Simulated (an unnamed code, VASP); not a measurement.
**H2Os in VASP and in the unnamed code**

INCAR

```
SYSTEM = H2Os
PREC     = Accurate       ! precision mode
ENCUT    = 520            ! plane-wave cutoff, eV
EDIFF    = 1E-7           ! SCF threshold, eV
ISMEAR   = 0              ! smearing method
SIGMA    = 0.1            ! smearing width, eV
LREAL    = .False.        ! projectors in reciprocal space
LASPH    = .True.         ! aspherical terms in the spheres
NELM     = 150            ! most SCF steps
ALGO     = Normal         ! electronic algorithm
ISIF     = 2              ! what is computed and relaxed
LWAVE    = .False.        ! write WAVECAR
LCHARG   = .False.        ! write CHGCAR
ISPIN    = 2              ! spin polarisation
MAGMOM   = 0 0 1          ! initial moments
LORBIT   = 11             ! projections on sites
LMAXMIX  = 4              ! l up to which the mixer works
GGA      = PE             ! functional
NBANDS   = 16             ! bands
```

File KPOINTS:

```
regular mesh
0
Gamma
  6 6 6
  0 0 0
```

The input POSCAR:

```
H2Os
1.0
    1.8099708155     -2.4378256614      0.0000000000
    1.8099708155      2.4378256614      0.0000000000
    0.0000000000      0.0000000000      2.5981579021
H Os
2 1
Direct
    0.8620182028      0.1379817972      0.5000000000
    0.1379817972      0.8620182028      0.5000000000
    0.5000000000      0.5000000000      0.5000000000
```

Input for the unnamed code:

```yaml
crystal:
  lattice:
    - [1.8099708155, -2.4378256614, 0.0]
    - [1.8099708155, 2.4378256614, 0.0]
    - [0.0, 0.0, 2.5981579021]
  atoms:
    - { symbol: H, position: [0.8620182028, 0.1379817972, 0.5] }
    - { symbol: H, position: [0.1379817972, 0.8620182028, 0.5] }
    - { symbol: Os, position: [0.5, 0.5, 0.5], spin: 1.0 }
basis:
  ecutwfc: 420
kpoints:
  mp_grid: { grid: [6, 6, 6] }
hamiltonian:
  xc: pbe
scf:
  occupations: { method: gaussian, width: 0.1 }
  lower_state_search: "off"
output:
  forces: true
  stress: true
  eigenvalues: true
  populations: true
magnetization:
  spin_polarized: true
```

Alike in both runs: task single point; functional PBE; k mesh 6 × 6 × 6; occupations gaussian, width 0.1 eV; collinear spin.

|  | VASP | unnamed code |
| --- | --- | --- |
| version | VASP 6.6.1 | unnamed code |
| potentials or method | VASP PAW PBE potentials, release 64 (H, Os) | scalar-relativistic, plane waves, PAW |
| plane-wave cutoff (eV) | 520 | 420 |
| valence electrons in the cell | 10 | 18 |

|  | VASP | unnamed code | unnamed code less VASP |
| --- | --- | --- | --- |
| gap on the k mesh at the Fermi level (eV) | none | none | - |
| pressure (GPa) | 0.5 | 0.0 | -0.55 |
| traceless stress, the component that is largest in VASP (GPa) | -0.54 | -0.09 | +0.450 |
| rms of the force components (eV/Å) | 0.009 | 0.003 | -0.0062 |
| net moment per atom (μB) | 0.00 | 0.00 | 0.000 |

Atom by atom the forces differ by 0.012 eV/Å (rms over components). A gap of «none» marks a metal or a gap that the smearing closes. The functional is the same, so the differences come from potentials, cutoffs and numerics. VASP's potentials hold 10 valence electrons a cell and the unnamed code's 18, so a difference there can come from the potentials and not from the codes. The unnamed code's warnings: seeded moment not kept.

The k mesh is coarse, so the values compare programs but aren't converged. Spin-orbit coupling is off throughout.

Time and hardware:

|  | VASP | unnamed code |
| --- | --- | --- |
| wall time | not given | 7.8 s |
| run on | 1 core | 1 thread |
| processor | Intel Xeon 8259CL | Arm Neoverse N1 |
| launch command | `mpirun -np 1 vasp_std > vasp.out` | `dft run input.yaml --threads 1 --pin off --max-ram 2560MiB --backend cpu --events-out ev --progress --plain --runs-dir out` |

Each time is that of a single run on a shared host, so it is rough. A time includes anything else that the run computed. The unnamed code was a development build.
